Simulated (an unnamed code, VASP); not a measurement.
# Two plane-wave programs on OF3

```
O F
1.0
     4.43586    0.00000    0.00000
     0.00000    4.43586    0.00000
     0.00000    0.00000    4.43586
O F
2 6
Direct
  0.00000 0.00000 0.00000
  0.50000 0.50000 0.50000
  0.25000 0.00000 0.50000
  0.50000 0.75000 0.00000
  0.75000 0.00000 0.50000
  0.50000 0.25000 0.00000
  0.00000 0.50000 0.75000
  0.00000 0.50000 0.25000
```

Change from the starting cell: species swapped into the Nb3Te type (Pm-3n, No. 223).

Alike in both runs: functional PBE; dispersion D3(BJ); k mesh 8 × 8 × 8; occupations gaussian, width 0.1 eV; collinear spin.

The unnamed code relaxed the structure, and its values are those at the end. VASP's run is a single point on that final structure, the one shown.

|  | VASP | unnamed code |
| --- | --- | --- |
| version | VASP 6.6.1 | unnamed code |
| potentials or method | VASP PAW PBE potentials, release 64 (O, F) | scalar-relativistic, plane waves, PAW |
| plane-wave cutoff (eV) | 520 | 420 |
| valence electrons in the cell | 54 | 54 |

|  | VASP | unnamed code | unnamed code less VASP |
| --- | --- | --- | --- |
| gap on the k mesh at the Fermi level (eV) | none | none | - |
| pressure (GPa) | -0.6 | 0.0 | +0.58 |
| net moment per atom (μB) | 1.25 | 1.25 | 0.000 |
| size of the moment on the site where the two differ most (μB) | 1.96 | 2.25 | +0.287 |

Site moments also hang on the region over which each program counts them. A gap of «none» marks a metal or a gap that the smearing closes.

Cost of the runs:

|  | unnamed code | VASP |
| --- | --- | --- |
| wall time | 145 s | not given |
| run on | 1 thread | 1 core |
| processor | Intel Xeon at 2.5 GHz (Skylake/Cascade Lake) | Intel Xeon Platinum 8488C (Sapphire Rapids) |
| launch command | `dft run input.yaml --threads 1 --pin off --max-ram 2560MiB --backend cpu --events-out ev --progress --plain --runs-dir out` | `mpirun -np 1 vasp_std > vasp.out` |

Each run was timed once on a shared host, so it is rough. The unnamed code's time covers its whole relaxation, of 5 steps. The unnamed code was a development build. These times show the scale of the cost.
